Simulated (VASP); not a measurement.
# La (P6_3/mmc) in VASP: further runs

Runs on La. Level: LDA. Tasks: single point.

Everything below comes from runs of VASP 6.6.1. Logs are shortened: lines on timing, memory, paths and dates and some standing lists are left out, and cuts for length are marked.

### Step 1. The cell of the first run

Symmetry: P6_3/mmc, No. 194, hexagonal system. The conventional cell has a = 3.600 Å, b = 3.600 Å, c = 11.552 Å, α = 90.00°, β = 90.00°, γ = 120.00°. La (site symmetry -3m) has 12 La at 3.56 to 3.60 Å within 4.7 Å. La (site symmetry -6m2) has 12 La at 3.56 to 3.60 Å within 4.7 Å.

### Step 2. Single point, LDA

Input file INCAR:

```
ALGO = Normal ; EDIFF = 1E-6
ENCUT = 520 ; GGA = CA
ISIF = 2 ; ISMEAR = 1
LASPH = T ; LCHARG = F
LREAL = F ; LWAVE = F
NBANDS = 30 ; NELM = 80
PREC = Accurate ; SIGMA = 0.03
```

Input file KPOINTS:

```
k-points
0
Gamma
  10 10 3
```

Input file POSCAR:

```
La
1.0
    3.5996230182      0.0000000000      0.0000000000
   -1.7998115091      3.1173649778      0.0000000000
    0.0000000000      0.0000000000     11.5524372057
La
4
Direct
    0.0000000000      1.0000000000      0.0000000000
    1.0000000000      1.0000000000      0.5000000000
    0.3333333333      0.6666666667      0.7500000000
    0.6666666667      0.3333333333      0.2500000000
```

Potentials or basis: VASP PAW LDA potentials, release 64 (La).

Run with:

```bash
$ cat potpaw_LDA.64/La/POTCAR > POTCAR
$ mpirun -np 1 vasp_std > vasp.out
```

OUTCAR:

```text
EDIFF = 1E-6
   ENCUT = 520
   GGA = CA
   ISIF = 2
   ISMEAR = 1
   LASPH = T
   LREAL = F
   NELM = 80
   PREC = Accurate

 ion  position               nearest neighbor table
   1  0.000  0.000  0.000-   3 3.56   4 3.56   3 3.56   4 3.56   4 3.56   3 3.56
   2  0.000  0.000  0.500-   3 3.56   4 3.56   3 3.56   4 3.56   4 3.56   3 3.56
   3  0.333  0.667  0.750-   1 3.56   2 3.56   1 3.56   2 3.56   1 3.56   2 3.56
   4  0.667  0.333  0.250-   1 3.56   2 3.56   1 3.56   2 3.56   1 3.56   2 3.56

  LATTYP: Found a hexagonal cell.
 ALAT       =     3.5996230182
 C/A-ratio  =     3.2093464086

  Lattice vectors:

 A1 = (   3.5996230182,   0.0000000000,   0.0000000000)
 A2 = (  -1.7998115091,   3.1173649778,   0.0000000000)
 A3 = (   0.0000000000,   0.0000000000,  11.5524372057)

Analysis of symmetry for initial positions (statically):
=====================================================================
 Subroutine PRICEL returns:
 Original cell was already a primitive cell.

 Routine SETGRP: Setting up the symmetry group for a
 hexagonal supercell.

 Subroutine GETGRP returns: Found 24 space group operations
 (whereof 12 operations were pure point group operations)
 out of a pool of 24 trial point group operations.

The static configuration has the point symmetry D_3d.
 The point group associated with its full space group is D_6h.

Analysis of symmetry for dynamics (positions and initial velocities):
=====================================================================
 Subroutine PRICEL returns:
 Original cell was already a primitive cell.

 Routine SETGRP: Setting up the symmetry group for a
 hexagonal supercell.

 Subroutine GETGRP returns: Found 24 space group operations
 (whereof 12 operations were pure point group operations)
 out of a pool of 24 trial point group operations.

The dynamic configuration has the point symmetry D_3d.
 The point group associated with its full space group is D_6h.

 Subroutine INISYM returns: Found 24 space group operations
 (whereof 12 operations are pure point group operations),
 and found     1 'primitive' translations

----------------------------------------------------------------------------------------

                                     Primitive cell

  volume of cell :     129.6338

  direct lattice vectors                    reciprocal lattice vectors
     3.599623018  0.000000000  0.000000000     0.277806869  0.160391871  0.000000000
    -1.799811509  3.117364978  0.000000000     0.000000000  0.320783741  0.000000000
     0.000000000  0.000000000 11.552437206     0.000000000  0.000000000  0.086561821

  length of vectors
     3.599623018  3.599623018 11.552437206     0.320783741  0.320783741  0.086561821

  position of ions in fractional coordinates (direct lattice)
     0.000000000  0.000000000  0.000000000
     0.000000000  0.000000000  0.500000000
     0.333333333  0.666666667  0.750000000
     0.666666667  0.333333333  0.250000000

  ion indices of the primitive-cell ions
   primitive index   ion index
                 1           1
                 2           2
                 3           3
                 4           4

----------------------------------------------------------------------------------------

 KPOINTS: k-points

Automatic generation of k-mesh.
 Grid dimensions read from file:
 generate k-points for:   10   10    3

 Generating k-lattice:

  Cartesian coordinates                     Fractional coordinates (reciprocal lattice)
     0.027780687  0.016039187  0.000000000     0.100000000  0.000000000  0.000000000
     0.000000000  0.032078374  0.000000000     0.000000000  0.100000000  0.000000000
     0.000000000  0.000000000  0.028853940     0.000000000  0.000000000  0.333333333

  Length of vectors
     0.032078374  0.032078374  0.028853940

  Shift w.r.t. Gamma in fractional coordinates (k-lattice)
     0.000000000  0.000000000  0.000000000

 Subroutine IBZKPT returns following result:
 ===========================================

 Found     28 irreducible k-points:

 Following reciprocal coordinates:
            Coordinates               Weight
  0.000000  0.000000  0.000000      1.000000
  0.100000  0.000000  0.000000      6.000000
  0.200000  0.000000  0.000000      6.000000
  0.300000  0.000000  0.000000      6.000000
  0.400000  0.000000  0.000000      6.000000
  0.500000  0.000000  0.000000      3.000000
[... 16 lines left out ...]
  0.300000  0.100000  0.333333     24.000000
  0.400000  0.100000  0.333333     24.000000
 [... further k-points ...]
   k-points           NKPTS =     28   k-points in BZ     NKDIM =     28   number of bands    NBANDS=     30
   number of dos      NEDOS =    301   number of ions     NIONS =      4
   total plane-waves  NPLWV =  70560
   dimension x,y,z NGX =    28 NGY =   28 NGZ =   90
   dimension x,y,z NGXF=    56 NGYF=   56 NGZF=  180
   ions per type =               4
   NGX,Y,Z   is equivalent  to a cutoff of  12.93, 12.93, 12.95 a.u.
   NGXF,Y,Z  is equivalent  to a cutoff of  25.86, 25.86, 25.90 a.u.
 SYSTEM =  unknown system
   PREC   = accura    normal or accurate (medium, high low for compatibility)
   ISTART =      0    job   : 0-new  1-cont  2-samecut
   ICHARG =      2    charge: 1-file 2-atom 10-const
   ISPIN  =      1    spin polarized calculation?
   LNONCOLLINEAR =      F non collinear calculations
   LSORBIT =      F    spin-orbit coupling
   LASPH  =      T    aspherical Exc in radial PAW
   ENCUT  =  520.0 eV  38.22 Ry    6.18 a.u.   6.69  6.69 21.48*2*pi/ulx,y,z
   NELM   =     80;   NELMIN=  2; NELMDL= -5     # of ELM steps
   EDIFF  = 0.1E-05   stopping-criterion for ELM
   LREAL  =      F    real-space projection
   EDIFFG = 0.1E-04   stopping-criterion for IOM
   NSW    =      0    number of steps for IOM
   IBRION =     -1    ionic relax: 0-MD 1-quasi-New 2-CG
   NFREE  =      0    steps in history (QN), initial steepest desc. (CG)
   ISIF   =      2    stress and relaxation
   ISYM   =      2    0-nonsym 1-usesym 2-fastsym
   POTIM  = 0.5000    time-step for ionic-motion
   TEBEG  =    0.0;   TEEND  =   0.0 temperature during run
   PSTRESS=    0.0 pullay stress
   NELECT =      44.0000    total number of electrons
   NUPDOWN=      -1.0000    fix difference up-down
   EMIN   =  10.00;   EMAX   =-10.00  energy-range for DOS
   EFERMI =   0.00;   METHOD = LEGACY
   ISMEAR =     1;   SIGMA  =   0.03  broadening in eV -4-tet -1-fermi 0-gaus
   EFERMI_NEDOS =   21; number of points for ismear=-14 and -15
   IALGO  =     38    algorithm
   IMIX   =      4    mixing-type and parameters
     AMIX     =   0.40;   BMIX     =  1.00
     AMIX_MAG =   1.60;   BMIX_MAG =  1.00
  volume/ion in A,a.u.               =      32.41       218.70
  Fermi-wavevector in a.u.,A,eV,Ry     =   1.141965  2.158002 17.743154  1.304085
  Thomas-Fermi vector in A             =   2.278664
   LORBIT       =      0    0 simple, 1 ext, 2 COOP (PROOUT), +10 PAW based schemes
   GGA     = CA    functional components
   LHFCALC =     F    Hartree Fock is set to
   AEXX    =    0.0000 exact exchange contribution
   IVDW    =     0    specifies the selected vdW correction
   LEPSILON=     F    determine dielectric tensor
   LRPA    =     F    only Hartree local field effects (RPA)
 non-spin polarized calculation
 Methfessel and Paxton  Order N= 1 SIGMA  =   0.03
  energy-cutoff  :      520.00
  volume of cell :      129.63
 maximum number of plane-waves:      3523
 NGX is ok and might be reduce to    28

 number of electron      44.0000002 magnetization

 Free energy of the ion-electron system (eV)
  ---------------------------------------------------
  ext. energy  EPLUGINS =         0.00000000
  ---------------------------------------------------
  free energy    TOTEN  =       -22.30595893 eV

  energy without entropy =      -22.30627192  energy(sigma->0) =      -22.30606326

 E-fermi :   9.1140     XC(G=0): -10.3299

 val. band max:        9.1071546768   @ k =   0.3000   0.2000   0.0000
 cond. band min:       9.1149313565   @ k =   0.2000   0.2000   0.3333
 fundamental gap:      0.0077766797
 Fermi energy:         9.1139557198

 k-point     1 :       0.0000    0.0000    0.0000
  band No.  band energies     occupation
      1     -23.5822      2.00000
      2     -23.4193      2.00000
      3     -23.3962      2.00000
      4     -23.2233      2.00000
      5      -8.3099      2.00000
      6      -7.3450      2.00000
[... 22 lines left out ...]
     29      10.5406      0.00000
     30      10.6265      0.00000

 k-point     2 :       0.1000    0.0000    0.0000
  band No.  band energies     occupation
      1     -23.5556      2.00000
      2     -23.3994      2.00000
      3     -23.3764      2.00000
      4     -23.2111      2.00000
      5      -8.2505      2.00000
      6      -7.3663      2.00000
[... 22 lines left out ...]
     29      10.6863      0.00000
     30      10.7084      0.00000

 k-point     3 :       0.2000    0.0000    0.0000
  band No.  band energies     occupation
      1     -23.4833      2.00000
      2     -23.3469      2.00000
      3     -23.3240      2.00000
      4     -23.1809      2.00000
      5      -8.0836      2.00000
      6      -7.4963      2.00000
[... 22 lines left out ...]
     29      10.6107      0.00000
     30      10.7233      0.00000

 k-point     4 :       0.3000    0.0000    0.0000
  band No.  band energies     occupation
      1     -23.3859      2.00000
      2     -23.2806      2.00000
      3     -23.2580      2.00000
      4     -23.1490      2.00000
      5      -7.9019      2.00000
      6      -7.8092      2.00000
[... 22 lines left out ...]
     29      10.4773      0.00000
     30      10.7716      0.00000

 k-point     5 :       0.4000    0.0000    0.0000
  band No.  band energies     occupation
      1     -23.2950      2.00000
      2     -23.2259      2.00000
      3     -23.2037      2.00000
      4     -23.1331      2.00000
      5      -8.1192      2.00000
      6      -8.0997      2.00000
[... 22 lines left out ...]
     29      10.8679      0.00000
     30      10.9209      0.00000
[... 526 lines left out ...]
     29      10.6953      0.00000
     30      10.7588      0.00000

 k-point    22 :       0.2000    0.1000    0.3333
  band No.  band energies     occupation
      1     -23.4041      2.00000
      2     -23.3580      2.00000
      3     -23.2256      2.00000
      4     -23.1770      2.00000
      5      -7.9037      2.00000
      6      -7.8045      2.00000
[... 22 lines left out ...]
     29      10.5942      0.00000
     30      10.7706      0.00000

 k-point    23 :       0.3000    0.1000    0.3333
  band No.  band energies     occupation
      1     -23.3132      2.00000
      2     -23.2798      2.00000
      3     -23.1832      2.00000
      4     -23.1489      2.00000
      5      -7.9695      2.00000
      6      -7.8655      2.00000
[... 22 lines left out ...]
     29      10.6157      0.00000
     30      10.6576      0.00000

 k-point    24 :       0.4000    0.1000    0.3333
  band No.  band energies     occupation
      1     -23.2465      2.00000
      2     -23.2256      2.00000
      3     -23.1619      2.00000
      4     -23.1406      2.00000
      5      -8.1225      2.00000
      6      -8.0863      2.00000
[... 22 lines left out ...]
     29      10.8562      0.00000
     30      10.9002      0.00000

 [... further k-points ...]

------------------------ aborting loop because EDIFF is reached ----------------------------------------

  FORCE on cell =-STRESS in cart. coord.  units (eV):
  Direction    XX          YY          ZZ          XY          YZ          ZX
  --------------------------------------------------------------------------------------
  -------------------------------------------------------------------------------------
  Total       -0.1267013     -0.1267013     -0.1767529      0.0000000      0.0000000     -0.0000000
  in kB       -1.5659338     -1.5659338     -2.1845345      0.0000000      0.0000000     -0.0000000
  external PRESSURE =      -1.7721340 kB  Pullay stress =       0.0000000 kB

 VOLUME and BASIS-vectors are now :
 -----------------------------------------------------------------------------
  energy-cutoff  :      520.00
  volume of cell :      129.63
      direct lattice vectors                 reciprocal lattice vectors
     3.599623018  0.000000000  0.000000000     0.277806869  0.160391871  0.000000000
    -1.799811509  3.117364978  0.000000000     0.000000000  0.320783741  0.000000000
     0.000000000  0.000000000 11.552437206     0.000000000  0.000000000  0.086561821

 POSITION                                       TOTAL-FORCE (eV/Angst)
 -----------------------------------------------------------------------------------
      0.00000      0.00000      0.00000         0.000000      0.000000      0.000000
      0.00000      0.00000      5.77622         0.000000      0.000000      0.000000
     -0.00000      2.07824      8.66433        -0.000000      0.000000     -0.000000
      1.79981      1.03912      2.88811         0.000000     -0.000000      0.000000
 -----------------------------------------------------------------------------------
    total drift:                               -0.000000      0.000000      0.000000

  FREE ENERGIE OF THE ION-ELECTRON SYSTEM (eV)
  ---------------------------------------------------
  free  energy   TOTEN  =       -22.3059589272 eV

  energy  without entropy=      -22.3062719194  energy(sigma->0) =      -22.30606326
```

Run time: 3.1 min. Hardware: 1 thread of Intel Xeon 8259CL, shared host; peak memory 0.26 GiB.

Results:

```yaml
Free_energy: -22.3060 eV
Pressure: -0.2 GPa
Band_gap_on_the_k_mesh: zero (bands 22 and 23 overlap by 1.10 eV)
```

Caveat: spin-orbit coupling is left out, which moves the levels of the heavy elements.

[end of part 1 of 2]
